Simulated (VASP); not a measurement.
# ScAsSe4 (F-43m) in VASP: further runs

ScAsSe4 is run at these levels: PBE; tasks: single point.

Everything below comes from runs of VASP 6.6.1. Logs are shortened: lines on timing, memory, paths and dates and some standing lists are left out, and cuts for length are marked.

**1. The cell of the first run**

Symmetry: F-43m, No. 216, cubic system. Conventional cell: a = 8.011 Å, b = 8.011 Å, c = 8.011 Å, α = 90.00°, β = 90.00°, γ = 90.00°. Sc (site symmetry -43m) has 12 Se at 3.33 Å and 4 As at 3.47 Å within 4.4 Å. As (site symmetry -43m) has 12 Se at 3.32 Å and 4 Sc at 3.47 Å within 4.4 Å. Within 3.7 Å of Se (site symmetry 3m) lie 6 Se at 2.78 to 2.89 Å and 3 As at 3.32 Å and 3 Sc at 3.33 Å.

The cell was generated, and may not be a known phase.

**2. Single point, PBE**

File INCAR:

```
SYSTEM = ScAsSe4
  PREC = Accurate
  ENCUT = 500
  EDIFF = 1E-6
  ISMEAR = 0
  SIGMA = 0.15
  LREAL = .False.
  LASPH = .True.
  NELM = 120
  ALGO = Normal
  ISIF = 2
  LWAVE = .False.
  LCHARG = .False.
  GGA = PE
  NBANDS = 29
  GGA_COMPAT = .False.
```

File KPOINTS:

```
Automatic mesh
0
Gamma
  3 3 3
  0 0 0
```

File POSCAR:

```
ScAsSe4
1.0
    0.0000000000      4.0054495135      4.0054495135
    4.0054495135      0.0000000000      4.0054495135
    4.0054495135      4.0054495135      0.0000000000
Sc As Se
1 1 4
Direct
    0.7500000000      0.7500000000      0.7500000000
    0.0000000000      0.0000000000      0.0000000000
    0.8820109635      0.3726630122      0.3726630122
    0.3726630122      0.3726630122      0.3726630122
    0.3726630122      0.8820109635      0.3726630122
    0.3726630122      0.3726630122      0.8820109635
```

Potentials or basis: VASP PAW PBE potentials, release 64 (Sc_sv, As, Se).

Started as:

```
> cat potpaw_PBE.64/Sc_sv/POTCAR potpaw_PBE.64/As/POTCAR potpaw_PBE.64/Se/POTCAR > POTCAR
> mpirun -np 1 vasp_std > vasp.out
```

OUTCAR:

```text
SYSTEM = ScAsSe4
   PREC = Accurate
   ENCUT = 500
   EDIFF = 1E-6
   ISMEAR = 0
   LREAL = .False.
   LASPH = .True.
   NELM = 120
   ISIF = 2
   GGA = PE

 ion  position               nearest neighbor table
   1  0.750  0.750  0.750-
   2  0.000  0.000  0.000-
   3  0.882  0.373  0.373-   4 2.78   5 2.78   6 2.78
   4  0.373  0.373  0.373-   3 2.78   5 2.78   6 2.78
   5  0.373  0.882  0.373-   3 2.78   4 2.78   6 2.78
   6  0.373  0.373  0.882-   3 2.78   4 2.78   5 2.78

  LATTYP: Found a face centered cubic cell.
 ALAT       =     8.0108990270

  Lattice vectors:

 A1 = (   0.0000000000,   4.0054495135,   4.0054495135)
 A2 = (   4.0054495135,   0.0000000000,   4.0054495135)
 A3 = (   4.0054495135,   4.0054495135,   0.0000000000)

Analysis of symmetry for initial positions (statically):
=====================================================================
 Subroutine PRICEL returns:
 Original cell was already a primitive cell.

 Routine SETGRP: Setting up the symmetry group for a
 face centered cubic supercell.

 Subroutine GETGRP returns: Found 24 space group operations
 (whereof 24 operations were pure point group operations)
 out of a pool of 48 trial point group operations.

The static configuration has the point symmetry T_d .

Analysis of symmetry for dynamics (positions and initial velocities):
=====================================================================
 Subroutine PRICEL returns:
 Original cell was already a primitive cell.

 Routine SETGRP: Setting up the symmetry group for a
 face centered cubic supercell.

 Subroutine GETGRP returns: Found 24 space group operations
 (whereof 24 operations were pure point group operations)
 out of a pool of 48 trial point group operations.

The dynamic configuration has the point symmetry T_d .

 Subroutine INISYM returns: Found 24 space group operations
 (whereof 24 operations are pure point group operations),
 and found     1 'primitive' translations

----------------------------------------------------------------------------------------

                                     Primitive cell

  volume of cell :     128.5239

  direct lattice vectors                    reciprocal lattice vectors
     0.000000000  4.005449514  4.005449514    -0.124829934  0.124829934  0.124829934
     4.005449514  0.000000000  4.005449514     0.124829934 -0.124829934  0.124829934
     4.005449514  4.005449514  0.000000000     0.124829934  0.124829934 -0.124829934

  length of vectors
     5.664561025  5.664561025  5.664561025     0.216211789  0.216211789  0.216211789

  position of ions in fractional coordinates (direct lattice)
     0.750000000  0.750000000  0.750000000
     0.000000000  0.000000000  0.000000000
     0.882010964  0.372663012  0.372663012
     0.372663012  0.372663012  0.372663012
     0.372663012  0.882010964  0.372663012
     0.372663012  0.372663012  0.882010964

  ion indices of the primitive-cell ions
   primitive index   ion index
                 1           1
                 2           2
                 3           3
                 4           4
                 5           5
                 6           6

----------------------------------------------------------------------------------------

 KPOINTS: Automatic mesh

Automatic generation of k-mesh.
 Grid dimensions read from file:
 generate k-points for:    3    3    3

 Generating k-lattice:

  Cartesian coordinates                     Fractional coordinates (reciprocal lattice)
    -0.041609978  0.041609978  0.041609978     0.333333333  0.000000000  0.000000000
     0.041609978 -0.041609978  0.041609978     0.000000000  0.333333333  0.000000000
     0.041609978  0.041609978 -0.041609978     0.000000000  0.000000000  0.333333333

  Length of vectors
     0.072070596  0.072070596  0.072070596

  Shift w.r.t. Gamma in fractional coordinates (k-lattice)
     0.000000000  0.000000000  0.000000000

 Subroutine IBZKPT returns following result:
 ===========================================

 Found      4 irreducible k-points:

 Following reciprocal coordinates:
            Coordinates               Weight
  0.000000  0.000000  0.000000      1.000000
  0.333333  0.000000  0.000000      8.000000
  0.333333  0.333333  0.000000      6.000000
 -0.333333  0.333333  0.000000     12.000000
   k-points           NKPTS =      4   k-points in BZ     NKDIM =      4   number of bands    NBANDS=     29
   number of dos      NEDOS =    301   number of ions     NIONS =      6
   total plane-waves  NPLWV =  74088
   dimension x,y,z NGX =    42 NGY =   42 NGZ =   42
   dimension x,y,z NGXF=    84 NGYF=   84 NGZF=   84
   ions per type =               1   1   4
   NGX,Y,Z   is equivalent  to a cutoff of  12.33, 12.33, 12.33 a.u.
   NGXF,Y,Z  is equivalent  to a cutoff of  24.65, 24.65, 24.65 a.u.
 SYSTEM =  ScAsSe4
   PREC   = accura    normal or accurate (medium, high low for compatibility)
   ISTART =      0    job   : 0-new  1-cont  2-samecut
   ICHARG =      2    charge: 1-file 2-atom 10-const
   ISPIN  =      1    spin polarized calculation?
   LNONCOLLINEAR =      F non collinear calculations
   LSORBIT =      F    spin-orbit coupling
   LASPH  =      T    aspherical Exc in radial PAW
   ENCUT  =  500.0 eV  36.75 Ry    6.06 a.u.  10.33 10.33 10.33*2*pi/ulx,y,z
   NELM   =    120;   NELMIN=  2; NELMDL= -5     # of ELM steps
   EDIFF  = 0.1E-05   stopping-criterion for ELM
   LREAL  =      F    real-space projection
   EDIFFG = 0.1E-04   stopping-criterion for IOM
   NSW    =      0    number of steps for IOM
   IBRION =     -1    ionic relax: 0-MD 1-quasi-New 2-CG
   NFREE  =      0    steps in history (QN), initial steepest desc. (CG)
   ISIF   =      2    stress and relaxation
   ISYM   =      2    0-nonsym 1-usesym 2-fastsym
   POTIM  = 0.5000    time-step for ionic-motion
   TEBEG  =    0.0;   TEEND  =   0.0 temperature during run
   PSTRESS=    0.0 pullay stress
   NELECT =      40.0000    total number of electrons
   NUPDOWN=      -1.0000    fix difference up-down
   EMIN   =  10.00;   EMAX   =-10.00  energy-range for DOS
   EFERMI =   0.00;   METHOD = LEGACY
   ISMEAR =     0;   SIGMA  =   0.15  broadening in eV -4-tet -1-fermi 0-gaus
   EFERMI_NEDOS =   21; number of points for ismear=-14 and -15
   IALGO  =     38    algorithm
   IMIX   =      4    mixing-type and parameters
     AMIX     =   0.40;   BMIX     =  1.00
     AMIX_MAG =   1.60;   BMIX_MAG =  1.00
  volume/ion in A,a.u.               =      21.42       144.55
  Fermi-wavevector in a.u.,A,eV,Ry     =   1.109431  2.096520 16.746551  1.230837
  Thomas-Fermi vector in A             =   2.245970
   LORBIT       =      0    0 simple, 1 ext, 2 COOP (PROOUT), +10 PAW based schemes
   GGA     = PE    functional components
   LHFCALC =     F    Hartree Fock is set to
   AEXX    =    0.0000 exact exchange contribution
   IVDW    =     0    specifies the selected vdW correction
   LEPSILON=     F    determine dielectric tensor
   LRPA    =     F    only Hartree local field effects (RPA)
 non-spin polarized calculation
 Gauss-broadening in eV      SIGMA  =   0.15
  energy-cutoff  :      500.00
  volume of cell :      128.52
 maximum number of plane-waves:      3287
 NGX is ok and might be reduce to    42
   NGX = 21   NGY = 21   NGZ = 21

 number of electron      39.9999993 magnetization

 Free energy of the ion-electron system (eV)
  ---------------------------------------------------
  ext. energy  EPLUGINS =         0.00000000
  ---------------------------------------------------
  free energy    TOTEN  =       -23.17107581 eV

  energy without entropy =      -23.08526357  energy(sigma->0) =      -23.12816969

 E-fermi :   5.3149     XC(G=0): -10.2924

 val. band max:        5.2951983792   @ k =   0.3333   0.3333   0.0000
 cond. band min:       5.3645046025   @ k =  -0.3333   0.3333   0.0000
 fundamental gap:      0.0693062233
 Fermi energy:         5.3149187678

 k-point     1 :       0.0000    0.0000    0.0000
  band No.  band energies     occupation
      1     -45.6403      2.00000
      2     -24.2100      2.00000
      3     -24.2100      2.00000
      4     -24.2100      2.00000
      5     -10.7547      2.00000
      6      -6.8063      2.00000
[... 21 lines left out ...]
     28       7.9848      0.00000
     29       7.9848      0.00000

 k-point     2 :       0.3333    0.0000    0.0000
  band No.  band energies     occupation
      1     -45.6402      2.00000
      2     -24.2109      2.00000
      3     -24.2101      2.00000
      4     -24.2101      2.00000
      5     -10.2895      2.00000
      6      -8.0469      2.00000
[... 21 lines left out ...]
     28       8.2877      0.00000
     29       8.2968      0.00000

 k-point     3 :       0.3333    0.3333    0.0000
  band No.  band energies     occupation
      1     -45.6402      2.00000
      2     -24.2108      2.00000
      3     -24.2103      2.00000
      4     -24.2103      2.00000
      5     -10.0881      2.00000
      6      -8.2930      2.00000
[... 21 lines left out ...]
     28       7.9622      0.00000
     29       7.9622      0.00000

 k-point     4 :      -0.3333    0.3333    0.0000
  band No.  band energies     occupation
      1     -45.6402      2.00000
      2     -24.2108      2.00000
      3     -24.2107      2.00000
      4     -24.2103      2.00000
      5      -9.7070      2.00000
      6      -8.8063      2.00000
[... 21 lines left out ...]
     28       7.4675      0.00000
     29       7.8812      0.00000

------------------------ aborting loop because EDIFF is reached ----------------------------------------

  FORCE on cell =-STRESS in cart. coord.  units (eV):
  Direction    XX          YY          ZZ          XY          YZ          ZX
  --------------------------------------------------------------------------------------
  -------------------------------------------------------------------------------------
  Total        0.3757768      0.3757768      0.3757768      0.0000000      0.0000000     -0.0000000
  in kB        4.6844302      4.6844302      4.6844302      0.0000000      0.0000000     -0.0000000
  external PRESSURE =       4.6844302 kB  Pullay stress =       0.0000000 kB

 VOLUME and BASIS-vectors are now :
 -----------------------------------------------------------------------------
  energy-cutoff  :      500.00
  volume of cell :      128.52
      direct lattice vectors                 reciprocal lattice vectors
     0.000000000  4.005449514  4.005449514    -0.124829934  0.124829934  0.124829934
     4.005449514  0.000000000  4.005449514     0.124829934 -0.124829934  0.124829934
     4.005449514  4.005449514  0.000000000     0.124829934  0.124829934 -0.124829934

 POSITION                                       TOTAL-FORCE (eV/Angst)
 -----------------------------------------------------------------------------------
      6.00817      6.00817      6.00817        -0.000000     -0.000000     -0.000000
      0.00000      0.00000      0.00000        -0.000000     -0.000000     -0.000000
      2.98537      5.02553      5.02553         0.000565     -0.000565     -0.000565
      2.98537      2.98537      2.98537         0.000565      0.000565      0.000565
      5.02553      2.98537      5.02553        -0.000565      0.000565     -0.000565
      5.02553      5.02553      2.98537        -0.000565     -0.000565      0.000565
 -----------------------------------------------------------------------------------
    total drift:                               -0.000000     -0.000000     -0.000000

  FREE ENERGIE OF THE ION-ELECTRON SYSTEM (eV)
  ---------------------------------------------------
  free  energy   TOTEN  =       -23.1710758114 eV

  energy  without entropy=      -23.0852635724  energy(sigma->0) =      -23.12816969
```

Wall time 33 s (1 thread of Intel Xeon 8259CL, shared host); peak memory 0.25 GiB.

Results:

```yaml
Free_energy: -23.1711 eV
Pressure: 0.5 GPa
Band_gap_on_the_k_mesh: zero (bands 20 and 21 overlap by 1.46 eV)
```

Caveat: the k points lie up to 0.45 Å⁻¹ apart, too coarse for converged energies and pressures of a metal.

**3. Single point, PBE**

This run uses another cell than the first one, of 21.64 Å³/atom.

File INCAR:

```
PREC     = Accurate       # precision mode
ENCUT    = 500            # plane-wave cutoff, eV
EDIFF    = 1E-6           # SCF threshold, eV
ISMEAR   = 0              # smearing method
SIGMA    = 0.15           # smearing width, eV
LREAL    = False          # projectors in reciprocal space
LASPH    = True           # aspherical terms in the spheres
NELM     = 120            # most SCF steps
ALGO     = Normal         # electronic algorithm
ISIF     = 2              # what is computed and relaxed
LWAVE    = False          # write WAVECAR
LCHARG   = False          # write CHGCAR
GGA      = PE             # functional
NBANDS   = 29             # bands
GGA_COMPAT= False
```

File KPOINTS:

```
regular mesh
0
Gamma
  3 3 3
```

File POSCAR:

```
ScAsSe4
1.0
    0.0000000000      4.0188356344      4.0188356344
    4.0188356344      0.0000000000      4.0188356344
    4.0188356344      4.0188356344      0.0000000000
Sc As Se
1 1 4
Direct
    0.0000000000      0.0000000000      0.0000000000
    0.7500000000      0.7500000000      0.7500000000
    0.8680122267      0.3773292578      0.3773292578
    0.3773292578      0.3773292578      0.3773292578
    0.3773292578      0.8680122267      0.3773292578
    0.3773292578      0.3773292578      0.8680122267
```

Potentials or basis: VASP PAW PBE potentials, release 64 (Sc_sv, As, Se).

Started as:

```
> cat potpaw_PBE.64/Sc_sv/POTCAR potpaw_PBE.64/As/POTCAR potpaw_PBE.64/Se/POTCAR > POTCAR
> mpirun -np 1 vasp_std > vasp.out
```

Wall time 32 s (1 thread of Intel Xeon 8259CL, shared host); peak memory 0.25 GiB.

Results (log left out):

* Free energy: -23.1724 eV
* Pressure: -0.2 GPa
* Largest force: 0.009 eV/Å
* Band gap on the k mesh: zero (bands 20 and 21 overlap by 1.43 eV)

Forces on the atoms (eV/Å):
```
Sc   0.000  0.000  0.000
As   0.000  0.000  0.000
Se   0.005 -0.005 -0.005
Se   0.005  0.005  0.005
Se  -0.005  0.005 -0.005
Se  -0.005 -0.005  0.005
```

Levels at points of the mesh, in eV from the Fermi level:
```
           k point  band 15  band 16  band 17  band 18  band 19  band 20  band 21  band 22  band 23  band 24
(0.00, 0.00, 0.00)    -4.16    -1.17    -1.17    -1.17     1.41     1.41     1.41     1.41     1.42     1.42
```

Caveat: the k points lie up to 0.45 Å⁻¹ apart, too coarse for converged energies and pressures of a metal.

**4. Single point, PBE**

This run uses another cell than the first one, of 21.64 Å³/atom.

File INCAR:

```
SYSTEM = ScAsSe4
ALGO = Normal
EDIFF = 1E-6
ENCUT = 500
GGA = PE
GGA_COMPAT = .False.
ISIF = 2
ISMEAR = 0
LASPH = .True.
LCHARG = .False.
LREAL = .False.
LWAVE = .False.
NBANDS = 29
NELM = 120
PREC = Accurate
SIGMA = 0.15
```

File KPOINTS:

```
k-points
0
Gamma
  3 3 3
  0 0 0
```

File POSCAR:

```
ScAsSe4
1.0
    0.0000000000      4.0190136251      4.0190136251
    4.0190136251      0.0000000000      4.0190136251
    4.0190136251      4.0190136251      0.0000000000
Sc As Se
1 1 4
Direct
    0.2500000000      0.2500000000      0.2500000000
    0.0000000000      0.0000000000      0.0000000000
    0.6273579126      0.1179262623      0.6273579126
    0.6273579126      0.6273579126      0.1179262623
    0.6273579126      0.6273579126      0.6273579126
    0.1179262623      0.6273579126      0.6273579126
```

Started as:

```
> cat potpaw_PBE.64/Sc_sv/POTCAR potpaw_PBE.64/As/POTCAR potpaw_PBE.64/Se/POTCAR > POTCAR
> mpirun -np 1 vasp_std > vasp.out
```

Wall time 35 s (1 thread of Intel Xeon 8259CL, shared host); peak memory 0.25 GiB.

Results (log left out):

```
Free energy            : -23.1724 eV
Pressure               : -0.2 GPa
Largest force          : 0.004 eV/Å
Band gap on the k mesh : zero (bands 20 and 21 overlap by 1.43 eV)
```

Forces on the atoms (eV/Å):
```
Sc   0.000  0.000  0.000
As   0.000  0.000  0.000
Se  -0.002  0.002 -0.002
Se  -0.002 -0.002  0.002
Se   0.002  0.002  0.002
Se   0.002 -0.002 -0.002
```

Levels at points of the mesh, in eV from the Fermi level:
| k point | band 15 | band 16 | band 17 | band 18 | band 19 | band 20 | band 21 | band 22 | band 23 | band 24 |
| --- | --- | --- | --- | --- | --- | --- | --- | --- | --- | --- |
| (0.00, 0.00, 0.00) | -4.16 | -1.17 | -1.17 | -1.17 | 1.41 | 1.41 | 1.41 | 1.41 | 1.42 | 1.42 |

Caveat: the k points lie up to 0.45 Å⁻¹ apart, too coarse for converged energies and pressures of a metal.

**5. Single point, PBE**

This run uses another cell than the first one, of 21.68 Å³/atom.

File INCAR:

```
SYSTEM = ScAsSe4
  PREC = Accurate
  ENCUT = 500
  EDIFF = 1E-6
  ISMEAR = 0
  SIGMA = 0.15
  LREAL = .FALSE.
  LASPH = .TRUE.
  NELM = 120
  ALGO = Normal
  ISIF = 2
  LWAVE = .FALSE.
  LCHARG = .TRUE.
  GGA = PE
  LELF = .TRUE.
  LVHAR = .TRUE.
  NBANDS = 29
  GGA_COMPAT = .FALSE.
```

File KPOINTS:

```
regular mesh
0
G
  3 3 3
  0 0 0
```

File POSCAR:

```
ScAsSe4
1.0
    0.0000000000      4.0213622015      4.0213622015
    4.0213622015      0.0000000000      4.0213622015
    4.0213622015      4.0213622015      0.0000000000
Sc As Se
1 1 4
Direct
    0.0000000000      0.0000000000      0.0000000000
    0.2500000000      0.2500000000      0.2500000000
    0.1316036617      0.6227987794      0.6227987794
    0.6227987794      0.6227987794      0.6227987794
    0.6227987794      0.1316036617      0.6227987794
    0.6227987794      0.6227987794      0.1316036617
```

Started as:

```
> cat potpaw_PBE.64/Sc_sv/POTCAR potpaw_PBE.64/As/POTCAR potpaw_PBE.64/Se/POTCAR > POTCAR
> mpirun -np 1 vasp_std > vasp.out
```

Run time: 36 s. Hardware: 1 thread of Intel Xeon 8259CL, shared host; peak memory 0.25 GiB.

Results (log left out):

```
Free energy            : -23.1719 eV
Pressure               : -0.3 GPa
Largest force          : 0.033 eV/Å
Band gap on the k mesh : zero (bands 20 and 21 overlap by 1.42 eV)
```

Forces in eV/Å, atoms in the order of the input:
```
Sc   0.000  0.000  0.000
As   0.000  0.000  0.000
Se  -0.019  0.019  0.019
Se  -0.019 -0.019 -0.019
Se   0.019 -0.019  0.019
Se   0.019  0.019 -0.019
```

Levels at points of the mesh, in eV from the Fermi level:
| k point | band 17 | band 18 | band 19 | band 20 | band 21 | band 22 |
| --- | --- | --- | --- | --- | --- | --- |
| (0.00, 0.00, 0.00) | -1.17 | -1.17 | 1.40 | 1.41 | 1.41 | 1.41 |

Caveat: the k points lie up to 0.45 Å⁻¹ apart, too coarse for converged energies and pressures of a metal.

**6. The runs side by side**

```tsv
cell	gap on the mesh (eV)	pressure (GPa)	largest force (eV/Å)
a = 5.665 Å, angles 60.0°, 6 atoms, atomic positions A	none	0.5	-
a = 5.683 Å, angles 60.0°, 6 atoms, atomic positions A	none	-0.2	0.01
a = 5.684 Å, angles 60.0°, 6 atoms, atomic positions A	none	-0.2	-
a = 5.687 Å, angles 60.0°, 6 atoms, atomic positions B	none	-0.3	0.03
```

Alike in all rows: task single point; level PBE; potentials or basis VASP PAW PBE potentials, release 64 (Sc_sv, As, Se); no spin polarisation; k mesh 3 × 3 × 3; cutoff (eV) 500; smearing gaussian 0.15 eV.

Caveats: all runs use coarse meshes.

Absolute energies hang on the potentials; compare differences alone.

The gap in the log of VASP goes by the Fermi energy; the results here count the filled bands.